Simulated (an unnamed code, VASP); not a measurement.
**CoO: VASP beside the unnamed code**

```
Co O
1.0
     2.57246    0.00000    0.00000
     0.00000    2.57246    0.00000
     0.00000    0.00000    5.14492
Co O
2 2
Direct
  0.00000 0.00000 0.00000
  0.00000 0.00000 0.50000
  0.50000 0.50000 0.25000
  0.50000 0.50000 0.75000
```

Alike in both runs: task single point; functional PBEsol; k mesh 16 × 16 × 8; occupations gaussian, width 0.05 eV; collinear spin; Hubbard terms Co d U = 7.0 eV.

```csv
,VASP,unnamed code
version,VASP 6.6.1,unnamed code
potentials or method,"VASP PAW PBE potentials, release 64 (Co, O)","scalar-relativistic, plane waves, PAW"
plane-wave cutoff (eV),520,420
valence electrons in the cell,30,46
```

VASP gave:

```
gap on the k mesh at the Fermi level (eV)                     : 2.29
least direct gap on the mesh (eV)                             : 2.91
pressure (GPa)                                                : 2.9
net moment per atom (μB)                                      : 0.00
size of the moment on the site where the two differ most (μB) : 2.76
```

Which values does the unnamed code return?

gap on the k mesh at the Fermi level (eV): 2.03; least direct gap on the mesh (eV): 2.68; pressure (GPa): 15.0; net moment per atom (μB): 0.00; size of the moment on the site where the two differ most (μB): 2.61.

VASP's potentials were made for PBE, not for PBEsol. Site moments also hang on the region over which each program counts them. The programs project onto different local orbitals, so the same U acts differently, and such runs can settle in different states. VASP's potentials hold 30 valence electrons a cell and the unnamed code's 46, so a difference there can come from the potentials and not from the codes. The unnamed code's warnings: look outside group, minimisation memory short.

Time and hardware:

- unnamed code: 70 s of wall time on 1 thread of an Arm Neoverse V1, started by `dft run input.yaml --threads 1 --pin off --max-ram 2560MiB --backend cpu --events-out ev --progress --plain --runs-dir out`.

Each run was timed once on a shared host, so it is rough. A run may also have computed things that aren't shown. The unnamed code was a development build.
